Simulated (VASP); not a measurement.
A run of VASP 6.6.1 is set up as follows.

File INCAR:

```
SYSTEM = VN
ALGO = Normal
EDIFF = 1E-6
ENCUT = 600
GGA = PE
GGA_COMPAT = .FALSE.
ISIF = 2
ISMEAR = 0
LASPH = .TRUE.
LCHARG = .FALSE.
LREAL = .FALSE.
LWAVE = .FALSE.
NBANDS = 16
NELM = 120
PREC = Accurate
SIGMA = 0.1
```

KPOINTS

```
k-points
0
G
  8 8 8
  0 0 0
```

The input POSCAR:

```
VN
1.0
    0.0000000000      2.0578656449      2.0578656449
    2.0578656449      0.0000000000      2.0578656449
    2.0578656449      2.0578656449      0.0000000000
V N
1 1
Direct
    0.0000000000      0.0000000000      0.0000000000
    0.5000000000      0.5000000000      0.5000000000
```

Potentials or basis: VASP PAW PBE potentials, release 64 (V_sv, N).

Command:

```bash
$ cat potpaw_PBE.64/V_sv/POTCAR potpaw_PBE.64/N/POTCAR > POTCAR
$ mpirun -np 1 vasp_std > vasp.out
```

Problem. Predict the pressure.

Solution. 0.8 GPa.

Problem. Predict the band gap on the k mesh.

Solution. Zero (bands 9 and 10 overlap by 2.14 eV).

Caveat: the run has no spin polarisation. With open d or f shells a metallic result of PBE can be an artefact of self-interaction; +U or a hybrid may open a gap.

Cost: the PBE single point behind this (2 atoms in its input) took 12 s of wall time on one MPI rank of Intel Xeon 8259CL. The host was shared with other jobs.
